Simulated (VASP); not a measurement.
Here is a VASP 6.6.1 calculation.

Contents of INCAR:

```
SYSTEM = WCl3F2
ALGO = Normal ; EDIFF = 1E-7
EDIFFG = -0.08 ; ENCUT = 600
GGA = PE ; GGA_COMPAT = .False.
IBRION = 2 ; ISIF = 3
ISMEAR = 0 ; LASPH = .True.
LCHARG = .False. ; LREAL = .False.
LWAVE = .False. ; NELM = 120
NELMIN = 4 ; NSW = 36
PREC = Accurate ; SIGMA = 0.15
```

The input KPOINTS:

```
k-points
0
Gamma
  3 3 2
  0 0 0
```

The input POSCAR:

```
WCl3F2
1.0
    3.6957763000      0.0000000000      0.0000000000
    0.0000000000      3.6957763000      0.0000000000
    0.0000000000      0.0000000000      8.0435534900
W Cl F
1 3 2
Direct
    0.5000000000      0.5000000000      0.6236239100
    0.5000000000      0.0000000000      0.9983087800
    0.0000000000      0.5000000000      0.9983087800
    0.0000000000      0.0000000000      0.3792572600
    0.5000000000      0.5000000000      0.2665635600
    0.0000000000      0.0000000000      0.7339377400
```

Potentials or basis: VASP PAW PBE potentials, release 64 (W_sv, Cl, F).

Launch:

```console
$ cat potpaw_PBE.64/W_sv/POTCAR potpaw_PBE.64/Cl/POTCAR potpaw_PBE.64/F/POTCAR > POTCAR
$ mpirun -np 1 vasp_std > vasp.out
```

(1) What does it give for the space group after relaxing (to 0.1 Å)?

(2) Predict the relaxed volume.

(3) What does it give for the relaxed cell?

## Answers

(1) P4mm (No. 99).

(2) 19.08 Å³/atom.

(3) a = 3.443 Å, b = 3.443 Å, c = 9.654 Å, α = 90.00°, β = 90.00°, γ = 90.00°.

Caveat: the k points lie up to 0.61 Å⁻¹ apart in the final cell, too coarse for converged energies and pressures of a metal; a cell axis changed by over 15 % at a fixed basis, so the end point is rough; this functional lacks dispersion, which binds layers or chains, so the pressure and a relaxed spacing across them are unreliable; an odd number of electrons without spin polarisation forces a metal; a magnetic or distorted state may lie lower.

Timing: the PBE cell relaxation behind this (6 atoms in its input) took 15 min of wall time on one MPI rank of Intel Xeon (Emerald Rapids). The host was shared with other jobs, which can slow a run.
